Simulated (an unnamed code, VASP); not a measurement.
# Two plane-wave programs on NaFeF2

```
Na Fe F
1.0
     3.02077    0.00000    0.00000
    -1.48610    2.73866    0.00000
     0.00000    0.00000   13.80549
Na Fe F
1 1 2
Cartesian
  2.8698 0.1671 0.8789
  -0.0133 1.6250 3.7083
  1.4696 2.4550 4.6181
  1.4194 0.7280 2.7127
```

Alike in both runs: task single point; functional PBE; k mesh 7 × 7 × 1; occupations fermi-dirac, width 0.018 eV; no spin polarisation; Hubbard terms Fe d U = 4.42 eV.

|  | VASP | unnamed code |
| --- | --- | --- |
| version | VASP 6.6.1 | unnamed code |
| potentials or method | VASP PAW PBE potentials, release 64 (Na_sv, Fe_sv, F) | PAW plane waves |
| plane-wave cutoff (eV) | 840 | 420 |
| valence electrons in the cell | 39 | 39 |

VASP gave:

| Item | Value |
| --- | --- |
| rms of the force components (eV/Å) | 0.467 |

Question: Estimate the unnamed code's values.

Answer: rms of the force components (eV/Å): 0.478.

The programs project onto different local orbitals, so the same U acts differently, and such runs can settle in different states. Atom by atom the forces differ by 0.054 eV/Å (rms over components). The unnamed code's warnings: filled band counts differ across k points, xc potential rough in thin density.
